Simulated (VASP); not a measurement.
Here is a VASP 6.6.1 calculation.

The input INCAR:

```
SYSTEM = CoO
PREC     = Accurate       ! precision mode
ENCUT    = 700            ! plane-wave cutoff, eV
EDIFF    = 1E-6           ! SCF threshold, eV
ISMEAR   = 0              ! smearing method
SIGMA    = 0.02           ! smearing width, eV
LREAL    = .False.        ! projectors in reciprocal space
LASPH    = .True.         ! aspherical terms in the spheres
NELM     = 200            ! most SCF steps
ALGO     = Normal         ! electronic algorithm
ISIF     = 2              ! what is computed and relaxed
LWAVE    = .False.        ! write WAVECAR
LCHARG   = .False.        ! write CHGCAR
LMAXMIX  = 4              ! l up to which the mixer works
LDAU     = .True.         ! DFT+U
LDAUTYPE = 2            
LDAUL    = 2 -1           ! shell
LDAUU    = 3.32 0         ! U, eV
LDAUJ    = 0 0          
LDAUPRINT= 1            
GGA      = PE             ! functional
NBANDS   = 18             ! bands
GGA_COMPAT= .False.
```

Contents of KPOINTS:

```
Automatic mesh
0
Gamma
  12 12 12
  0 0 0
```

The input POSCAR:

```
CoO
1.0
   -1.5278445359      1.5278445359      2.1349801080
    1.5278445359     -1.5278445359      2.1349801080
    1.5278445359      1.5278445359     -2.1349801080
Co O
1 1
Direct
    0.0000000000      0.0000000000      0.0000000000
    0.5000000000      0.5000000000      0.0000000000
```

Potentials or basis: VASP PAW PBE potentials, release 64 (Co_sv, O).

The run is started by

```bash
$ cat potpaw_PBE.64/Co_sv/POTCAR potpaw_PBE.64/O/POTCAR > POTCAR
$ mpirun -np 1 vasp_std > vasp.out
```

(1) Estimate the pressure.

(2) Predict the band gap on the k mesh.

Answers

(1) -23.1 GPa.

(2) zero (an odd number of electrons rules out a gap without spin polarisation).

Caveat: the cell stands under tension; an odd number of electrons without spin polarisation forces a metal; a magnetic or distorted state may lie lower; the run has no spin polarisation; U without spin polarisation on a metal has little footing.

Cost: the PBE+U single point behind this (2 atoms in its input) took 99 s (wall time) on one MPI rank of AMD EPYC 7R13 (Zen 3). The host was shared with other jobs, which can slow a run.
